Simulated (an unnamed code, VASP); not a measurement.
# Two plane-wave programs on Na2S

```xyz
3
Lattice="0.0000 3.1325 3.1325 3.1325 0.0000 3.1325 3.1325 3.1325 0.0000" Properties=species:S:1:pos:R:3 pbc="T T T"
Na    1.5662    1.5662    1.5662
Na    4.6987    4.6987    4.6987
S     0.0000    0.0000    0.0000
```

Change from the starting cell: strain -0.040 along x and y, -0.040 along z, atoms carried along.

Alike in both runs: task single point; functional PBE; k mesh 6 × 6 × 6; occupations gaussian, width 0.05 eV; no spin polarisation.

|  | VASP | unnamed code |
| --- | --- | --- |
| version | VASP 6.6.1 | unnamed code |
| potentials or method | VASP PAW PBE potentials, release 64 (Na_pv, S) | scalar-relativistic, plane waves, PAW |
| plane-wave cutoff (eV) | 500 | 420 |
| valence electrons in the cell | 20 | 24 |

|  | VASP | unnamed code | unnamed code less VASP |
| --- | --- | --- | --- |
| gap on the k mesh at the Fermi level (eV) | 2.94 | 2.94 | +0.004 |
| least direct gap on the mesh (eV) | 2.94 | 2.94 | +0.004 |
| pressure (GPa) | 5.4 | 5.4 | -0.01 |

VASP's potentials hold 20 valence electrons a cell and the unnamed code's 24, so a difference there can come from the potentials and not from the codes.

How long it took:

|  | VASP | unnamed code |
| --- | --- | --- |
| wall time | not given | 0.97 s |
| run on | 1 core | 1 thread |
| processor | Intel Xeon 8259CL | Arm Neoverse V2 |
| launch command | `mpirun -np 1 vasp_std > vasp.out` | `dft run input.yaml --threads 1 --pin off --max-ram 2560MiB --backend cpu --events-out ev --progress --plain --runs-dir out` |

Each time is that of a single run on a host shared with other jobs, which can slow it. A time includes anything else that the run computed. The unnamed code was a development build.
